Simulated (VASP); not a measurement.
# LiF (Fm-3m) in VASP: notebook, part 2 of 2

VASP 6.6.1. The steps go on from the part before.

### 3 Single point, PBE0

This run uses another cell than the first one, of 8.17 Å³/atom.

POSCAR reads:

```
LiF
1.0
    0.0000000000      2.0140000000      2.0140000000
    2.0140000000      0.0000000000      2.0140000000
    2.0140000000      2.0140000000      0.0000000000
F Li
1 1
Direct
    0.5000000000      0.5000000000      0.5000000000
    0.0000000000      0.0000000000      0.0000000000
```

INCAR.step1 reads:

```
  PREC = Accurate
  ENCUT = 800
  EDIFF = 1E-5
  ISMEAR = 1
  SIGMA = 0.1
  LREAL = False
  LASPH = True
  NELM = 300
  ALGO = All
  ISIF = 2
  LWAVE = True
  NBANDS = 12
  GGA = PE
  GGA_COMPAT = False
  ISEARCH = 1
  KPAR = 4
```

INCAR.step2 reads:

```
  PREC = Accurate
  ENCUT = 800
  EDIFF = 1E-6
  ISMEAR = 1
  SIGMA = 0.1
  LREAL = False
  LASPH = True
  NELM = 300
  ALGO = All
  ISIF = 2
  LWAVE = False
  LCHARG = True
  GGA = PE
  LHFCALC = True
  AEXX = 0.25
  PRECFOCK = Normal
  LVHAR = True
  NBANDS = 12
  ISTART = 1
  GGA_COMPAT = False
  ISEARCH = 1
  KPAR = 4
```

KPOINTS reads:

```
Automatic mesh
0
Gamma
  6 6 6
```

Potentials or basis: VASP PAW PBE potentials, release 64 (F, Li_sv).

On the command line:

```
$ cat potpaw_PBE.64/F/POTCAR potpaw_PBE.64/Li_sv/POTCAR > POTCAR
$ cp INCAR.step1 INCAR
$ mpirun -np 4 vasp_std > vasp.out
$ cp INCAR.step2 INCAR
$ mpirun -np 4 vasp_std > vasp.out
```

OUTCAR:

```text
PREC = Accurate
   ENCUT = 800
   EDIFF = 1E-6
   ISMEAR = 1
   LREAL = False
   LASPH = True
   NELM = 300
   ISIF = 2
   GGA = PE
   LHFCALC = True
   AEXX = 0.25
   PRECFOCK = Normal
   ISTART = 1

 ion  position               nearest neighbor table
   1  0.500  0.500  0.500-   2 2.01   2 2.01   2 2.01   2 2.01   2 2.01   2 2.01
   2  0.000  0.000  0.000-   1 2.01   1 2.01   1 2.01   1 2.01   1 2.01   1 2.01

  LATTYP: Found a face centered cubic cell.
 ALAT       =     4.0280000000

  Lattice vectors:

 A1 = (   0.0000000000,   2.0140000000,   2.0140000000)
 A2 = (   2.0140000000,   0.0000000000,   2.0140000000)
 A3 = (   2.0140000000,   2.0140000000,   0.0000000000)

Analysis of symmetry for initial positions (statically):
=====================================================================
 Subroutine PRICEL returns:
 Original cell was already a primitive cell.

 Routine SETGRP: Setting up the symmetry group for a
 face centered cubic supercell.

 Subroutine GETGRP returns: Found 48 space group operations
 (whereof 48 operations were pure point group operations)
 out of a pool of 48 trial point group operations.

The static configuration has the point symmetry O_h .

Analysis of symmetry for dynamics (positions and initial velocities):
=====================================================================
 Subroutine PRICEL returns:
 Original cell was already a primitive cell.

 Routine SETGRP: Setting up the symmetry group for a
 face centered cubic supercell.

 Subroutine GETGRP returns: Found 48 space group operations
 (whereof 48 operations were pure point group operations)
 out of a pool of 48 trial point group operations.

The dynamic configuration has the point symmetry O_h .

 Subroutine INISYM returns: Found 48 space group operations
 (whereof 48 operations are pure point group operations),
 and found     1 'primitive' translations

----------------------------------------------------------------------------------------

                                     Primitive cell

  volume of cell :      16.3384

  direct lattice vectors                    reciprocal lattice vectors
     0.000000000  2.014000000  2.014000000    -0.248262165  0.248262165  0.248262165
     2.014000000  0.000000000  2.014000000     0.248262165 -0.248262165  0.248262165
     2.014000000  2.014000000  0.000000000     0.248262165  0.248262165 -0.248262165

  length of vectors
     2.848226115  2.848226115  2.848226115     0.430002683  0.430002683  0.430002683

  position of ions in fractional coordinates (direct lattice)
     0.500000000  0.500000000  0.500000000
     0.000000000  0.000000000  0.000000000

  ion indices of the primitive-cell ions
   primitive index   ion index
                 1           1
                 2           2

----------------------------------------------------------------------------------------

 KPOINTS: Automatic mesh

Automatic generation of k-mesh.
 Grid dimensions read from file:
 generate k-points for:    6    6    6

 Generating k-lattice:

  Cartesian coordinates                     Fractional coordinates (reciprocal lattice)
    -0.041377027  0.041377027  0.041377027     0.166666667  0.000000000  0.000000000
     0.041377027 -0.041377027  0.041377027     0.000000000  0.166666667  0.000000000
     0.041377027  0.041377027 -0.041377027     0.000000000  0.000000000  0.166666667
[... 41 lines left out ...]
   ICHARG =      0    charge: 1-file 2-atom 10-const
   ISPIN  =      1    spin polarized calculation?
   LNONCOLLINEAR =      F non collinear calculations
   LSORBIT =      F    spin-orbit coupling
   LASPH  =      T    aspherical Exc in radial PAW
   ENCUT  =  800.0 eV  58.80 Ry    7.67 a.u.   6.57  6.57  6.57*2*pi/ulx,y,z
   NELM   =    300;   NELMIN=  2; NELMDL=  0     # of ELM steps
   EDIFF  = 0.1E-05   stopping-criterion for ELM
   LREAL  =      F    real-space projection
   EDIFFG = 0.1E-04   stopping-criterion for IOM
   NSW    =      0    number of steps for IOM
   IBRION =     -1    ionic relax: 0-MD 1-quasi-New 2-CG
   NFREE  =      0    steps in history (QN), initial steepest desc. (CG)
   ISIF   =      2    stress and relaxation
   ISYM   =      3    0-nonsym 1-usesym 2-fastsym
   POTIM  = 0.5000    time-step for ionic-motion
   TEBEG  =    0.0;   TEEND  =   0.0 temperature during run
   PSTRESS=    0.0 pullay stress
   NELECT =      10.0000    total number of electrons
   NUPDOWN=      -1.0000    fix difference up-down
   EMIN   =  10.00;   EMAX   =-10.00  energy-range for DOS
   EFERMI =   0.00;   METHOD = LEGACY
   ISMEAR =     1;   SIGMA  =   0.10  broadening in eV -4-tet -1-fermi 0-gaus
   EFERMI_NEDOS =   21; number of points for ismear=-14 and -15
   IALGO  =     58    algorithm
   IMIX   =      4    mixing-type and parameters
     AMIX     =   0.40;   BMIX     =  1.00
     AMIX_MAG =   1.60;   BMIX_MAG =  1.00
  volume/ion in A,a.u.               =       8.17        55.13
  Fermi-wavevector in a.u.,A,eV,Ry     =   1.389970  2.626662 26.286674  1.932016
  Thomas-Fermi vector in A             =   2.513950
   LORBIT       =      0    0 simple, 1 ext, 2 COOP (PROOUT), +10 PAW based schemes
   GGA     = PE    functional components
   LHFCALC =     T    Hartree Fock is set to
   PRECFOCK=normal    Normal, Fast or Accurate (Low or Medium for compatibility)
   ENCUT4O =  -1.0   cutoff for four orbital integrals eV
   NKREDX  =     1    reduce k-point grid by
   NKREDY  =     1    reduce k-point grid by
   NKREDZ  =     1    reduce k-point grid by
   AEXX    =    0.2500 exact exchange contribution
   HFSCREEN=    0.0000 screening length (either q_TF or 0.3 A-1)
   HFSCREENC=   0.0000 screening length for correlation (either q_TF or 0.3 A-1)
   ENCUTFOCK=  -1.0 apply spherical cutoff to Coloumb kernel
   IVDW    =     0    specifies the selected vdW correction
   LEPSILON=     F    determine dielectric tensor
   LRPA    =     F    only Hartree local field effects (RPA)
 non-spin polarized calculation
 Methfessel and Paxton  Order N= 1 SIGMA  =   0.10
  energy-cutoff  :      800.00
  volume of cell :       16.34
 maximum number of plane-waves:       869
 NGX is ok and might be reduce to    28
   NGX = 13   NGY = 13   NGZ = 13

 number of electron      10.0000002 magnetization

 Free energy of the ion-electron system (eV)
  ---------------------------------------------------
  ext. energy  EPLUGINS =         0.00000000
  ---------------------------------------------------
  free energy    TOTEN  =       -11.92442804 eV

  energy without entropy =      -11.92575550  energy(sigma->0) =      -11.92487052

 E-fermi :  -3.3236     XC(G=0):  -7.7947

 val. band max:       -2.9693939376   @ k =   0.0000   0.0000   0.0000
 cond. band min:       8.9707718821   @ k =   0.0000   0.0000   0.0000
 fundamental gap:     11.9401658197
 Fermi energy:        -3.3235522998

 k-point     1 :       0.0000    0.0000    0.0000
  band No.  band energies     occupation
      1     -46.1140      2.00000
      2     -24.7602      2.00000
      3      -2.9696      1.32921
      4      -2.9695      1.32894
      5      -2.9694      1.32861
      6       8.9708      0.00000
      7      24.2574      0.00000
      8      24.2574      0.00000
      9      24.2574      0.00000
     10      24.4538      0.00000
     11      24.4538      0.00000
     12      24.4538      0.00000
[... 211 lines left out ...]
 k-point    16 :      -0.3333    0.5000    0.1667
  band No.  band energies     occupation
      1     -46.0373      2.00000
      2     -24.0496      2.00000
      3      -5.8501      2.00000
      4      -4.8170      2.00000
      5      -4.0908      2.00000
      6      15.0459      0.00000
      7      15.4907      0.00000
      8      17.5999      0.00000
      9      19.7449      0.00000
     10      24.1783      0.00000
     11      31.8464      0.00000
     12      34.4665      0.00000

------------------------ aborting loop because EDIFF is reached ----------------------------------------

  FORCE on cell =-STRESS in cart. coord.  units (eV):
  Direction    XX          YY          ZZ          XY          YZ          ZX
  --------------------------------------------------------------------------------------
  -------------------------------------------------------------------------------------
  Total       -0.2393089     -0.2393089     -0.2393089      0.0000000      0.0000000      0.0000000
  in kB      -23.4671825    -23.4671825    -23.4671825      0.0000000      0.0000000      0.0000000
  external PRESSURE =     -23.4671825 kB  Pullay stress =       0.0000000 kB

 VOLUME and BASIS-vectors are now :
 -----------------------------------------------------------------------------
  energy-cutoff  :      800.00
  volume of cell :       16.34
      direct lattice vectors                 reciprocal lattice vectors
     0.000000000  2.014000000  2.014000000    -0.248262165  0.248262165  0.248262165
     2.014000000  0.000000000  2.014000000     0.248262165 -0.248262165  0.248262165
     2.014000000  2.014000000  0.000000000     0.248262165  0.248262165 -0.248262165

 POSITION                                       TOTAL-FORCE (eV/Angst)
 -----------------------------------------------------------------------------------
      2.01400      2.01400      2.01400         0.000000      0.000000      0.000000
      0.00000      0.00000      0.00000         0.000000      0.000000      0.000000
 -----------------------------------------------------------------------------------
    total drift:                               -0.000009     -0.000006     -0.000005

  FREE ENERGIE OF THE ION-ELECTRON SYSTEM (eV)
  ---------------------------------------------------
  free  energy   TOTEN  =       -11.9244280373 eV

  energy  without entropy=      -11.9257561263  energy(sigma->0) =      -11.92487073
```

Run time: 5.3 min. Hardware: 4 MPI ranks of Intel Xeon Platinum 8488C (Sapphire Rapids), shared host; peak memory 0.16 GiB.

Results:

- Free energy: -11.9244 eV
- Pressure: -2.3 GPa
- Band gap on the k mesh: 11.94 eV

Caveat: the k points lie up to 0.45 Å⁻¹ apart; the smearing spreads over this small gap; the PAW data sets were made with another functional, which shifts forces and pressure a little.

### 4 Single point, LDA

INCAR reads:

```
PREC     = Accurate       # precision mode
ENCUT    = 750            # plane-wave cutoff, eV
EDIFF    = 1E-6           # SCF threshold, eV
ISMEAR   = -1             # smearing method
SIGMA    = 0.05           # smearing width, eV
LREAL    = F              # projectors in reciprocal space
LASPH    = T              # aspherical terms in the spheres
NELM     = 120            # most SCF steps
ALGO     = Normal         # electronic algorithm
ISIF     = 2              # what is computed and relaxed
LWAVE    = F              # write WAVECAR
LCHARG   = F              # write CHGCAR
NBANDS   = 12             # bands
GGA_COMPAT= F
```

KPOINTS reads:

```
Automatic mesh
0
Gamma
  11 11 11
```

POSCAR reads:

```
LiF
1.0
    0.0000000000      2.0405030393      2.0405030393
    2.0405030393      0.0000000000      2.0405030393
    2.0405030393      2.0405030393      0.0000000000
F Li
1 1
Direct
    0.5000000000      0.5000000000      0.5000000000
    0.0000000000      0.0000000000      0.0000000000
```

Potentials or basis: VASP PAW LDA potentials, release 64 (F, Li_sv).

On the command line:

```
$ cat potpaw_LDA.64/F/POTCAR potpaw_LDA.64/Li_sv/POTCAR > POTCAR
$ mpirun -np 1 vasp_std > vasp.out
```

OUTCAR:

```text
PREC = Accurate
   ENCUT = 750
   EDIFF = 1E-6
   ISMEAR = -1
   LREAL = F
   LASPH = T
   NELM = 120
   ISIF = 2

 ion  position               nearest neighbor table
   1  0.500  0.500  0.500-   2 2.04   2 2.04   2 2.04   2 2.04   2 2.04   2 2.04
   2  0.000  0.000  0.000-   1 2.04   1 2.04   1 2.04   1 2.04   1 2.04   1 2.04

  LATTYP: Found a face centered cubic cell.
 ALAT       =     4.0810060786

  Lattice vectors:

 A1 = (   0.0000000000,   2.0405030393,   2.0405030393)
 A2 = (   2.0405030393,   0.0000000000,   2.0405030393)
 A3 = (   2.0405030393,   2.0405030393,   0.0000000000)

Analysis of symmetry for initial positions (statically):
=====================================================================
 Subroutine PRICEL returns:
 Original cell was already a primitive cell.

 Routine SETGRP: Setting up the symmetry group for a
 face centered cubic supercell.

 Subroutine GETGRP returns: Found 48 space group operations
 (whereof 48 operations were pure point group operations)
 out of a pool of 48 trial point group operations.

The static configuration has the point symmetry O_h .

Analysis of symmetry for dynamics (positions and initial velocities):
[... 168 lines left out ...]
 k-point     1 :       0.0000    0.0000    0.0000
  band No.  band energies     occupation
      1     -41.3625      2.00000
      2     -21.0043      2.00000
      3      -1.5437      2.00000
      4      -1.5437      2.00000
      5      -1.5437      2.00000
      6       6.9403      0.00000
      7      21.4262      0.00000
      8      21.4262      0.00000
      9      21.4262      0.00000
     10      21.9901      0.00000
     11      21.9901      0.00000
     12      21.9901      0.00000
[... 331 lines left out ...]
 k-point    24 :      -0.1818    0.1818    0.0000
  band No.  band energies     occupation
      1     -41.3241      2.00000
      2     -20.7219      2.00000
      3      -2.9746      2.00000
      4      -2.2407      2.00000
      5      -1.6138      2.00000
      6       8.8186      0.00000
      7      14.8363      0.00000
      8      17.5797      0.00000
      9      17.9005      0.00000
     10      24.3624      0.00000
     11      24.6242      0.00000
     12      27.5223      0.00000

 [... further k-points ...]
[... 5 lines left out ...]
  --------------------------------------------------------------------------------------
  -------------------------------------------------------------------------------------
  Total       -0.9530944     -0.9530944     -0.9530944      0.0000000      0.0000000      0.0000000
  in kB      -89.8679333    -89.8679333    -89.8679333      0.0000000      0.0000000      0.0000000
  external PRESSURE =     -89.8679333 kB  Pullay stress =       0.0000000 kB

 VOLUME and BASIS-vectors are now :
 -----------------------------------------------------------------------------
  energy-cutoff  :      750.00
  volume of cell :       16.99
      direct lattice vectors                 reciprocal lattice vectors
     0.000000000  2.040503039  2.040503039    -0.245037616  0.245037616  0.245037616
     2.040503039  0.000000000  2.040503039     0.245037616 -0.245037616  0.245037616
     2.040503039  2.040503039  0.000000000     0.245037616  0.245037616 -0.245037616

 POSITION                                       TOTAL-FORCE (eV/Angst)
 -----------------------------------------------------------------------------------
      2.04050      2.04050      2.04050         0.000000     -0.000000      0.000000
      0.00000      0.00000      0.00000        -0.000000      0.000000     -0.000000
 -----------------------------------------------------------------------------------
    total drift:                                0.000000      0.000000      0.000000

  FREE ENERGIE OF THE ION-ELECTRON SYSTEM (eV)
  ---------------------------------------------------
  free  energy   TOTEN  =       -10.4458374730 eV

  energy  without entropy=      -10.4458374730  energy(sigma->0) =      -10.44583747
```

OSZICAR:

```text
N       E                     dE             d eps       ncg     rms          rms(c)
DAV:   1     0.438979690735E+02    0.43898E+02   -0.66905E+03  1352   0.111E+03
DAV:   2    -0.917295160625E+01   -0.53071E+02   -0.51744E+02  1612   0.221E+02
DAV:   3    -0.109157330653E+02   -0.17428E+01   -0.17357E+01  1760   0.353E+01
DAV:   4    -0.109394084694E+02   -0.23675E-01   -0.23674E-01  1544   0.450E+00
DAV:   5    -0.109396765299E+02   -0.26806E-03   -0.26806E-03  1708   0.369E-01    0.422E+00
DAV:   6    -0.104650132632E+02    0.47466E+00   -0.23413E+00  1468   0.916E+00    0.142E+00
DAV:   7    -0.104521721774E+02    0.12841E-01   -0.15999E-02  1904   0.114E+00    0.812E-01
DAV:   8    -0.104458478897E+02    0.63243E-02   -0.10479E-02  1944   0.108E+00    0.101E-01
DAV:   9    -0.104458196900E+02    0.28200E-04   -0.62981E-04  1532   0.234E-01    0.382E-02
DAV:  10    -0.104458378544E+02   -0.18164E-04   -0.34399E-05  1564   0.426E-02    0.603E-03
DAV:  11    -0.104458374730E+02    0.38134E-06   -0.12705E-06  1440   0.118E-02
   1 F= -.10445837E+02 E0= -.10445837E+02  d E =-.415568E-10
```

stdout:

```text
POSCAR found type information on POSCAR F Li
 POSCAR found :  2 types and       2 ions
 scaLAPACK will be used
 LDA part: xc-table for (Slater(with rela. corr.)+CA(PZ))
 , standard interpolation
 POSCAR, INCAR and KPOINTS ok, starting setup
 FFT: planning ... GRIDC
 FFT: planning ... GRID_SOFT
 FFT: planning ... GRID
 WAVECAR not read
 entering main loop
```

Wall time 18 s (1 thread of Intel Xeon Platinum 8259CL at 2.50GHz (Skylake/Cascade Lake), shared host); peak memory 0.14 GiB.

What came out:

| Quantity | Value |
| --- | --- |
| Free energy | -10.4458 eV |
| Pressure | -9.0 GPa |
| Band gap on the k mesh | 8.48 eV |

Caveat: the cell stands under tension; an odd mesh through Γ misses points on the zone boundary, where band edges can lie.

### 5 The runs side by side

| level | potentials or basis | cell | k mesh | cutoff (eV) | smearing | grid for exact exchange (PRECFOCK) | second try | share of exact exchange | gap on the mesh (eV) | pressure (GPa) |
| --- | --- | --- | --- | --- | --- | --- | --- | --- | --- | --- |
| r2SCAN | VASP PAW PBE potentials, release 64 (F, Li_sv) | a = 2.886 Å, angles 60.0°, 2 atoms | 11 × 11 × 11 | 830 | fermi-dirac 0.05 eV | - | - | - | 9.89 | -5.2 |
| PBE0 | VASP PAW PBE potentials, release 64 (F, Li_sv) | a = 2.848 Å, angles 60.0°, 2 atoms | 6 × 6 × 6 | 800 | methfessel-paxton 0.1 eV | Normal | not_converged | 0.25 | 11.94 | -2.3 |
| LDA | VASP PAW LDA potentials, release 64 (F, Li_sv) | a = 2.886 Å, angles 60.0°, 2 atoms | 11 × 11 × 11 | 750 | fermi-dirac 0.05 eV | - | - | - | 8.48 | -9.0 |

Alike in all rows: task single point; no spin polarisation.

Caveats: some runs use coarse meshes; the cell stands under tension (at least some runs); the PAW data sets were made with another functional, which shifts forces and pressure a little (at least some runs); an odd mesh through Γ misses points on the zone boundary, where band edges can lie (at least some runs); the smearing spreads over this small gap (at least some runs).

Total energies depend on the potentials used, so only differences within one code and one set of settings carry meaning.
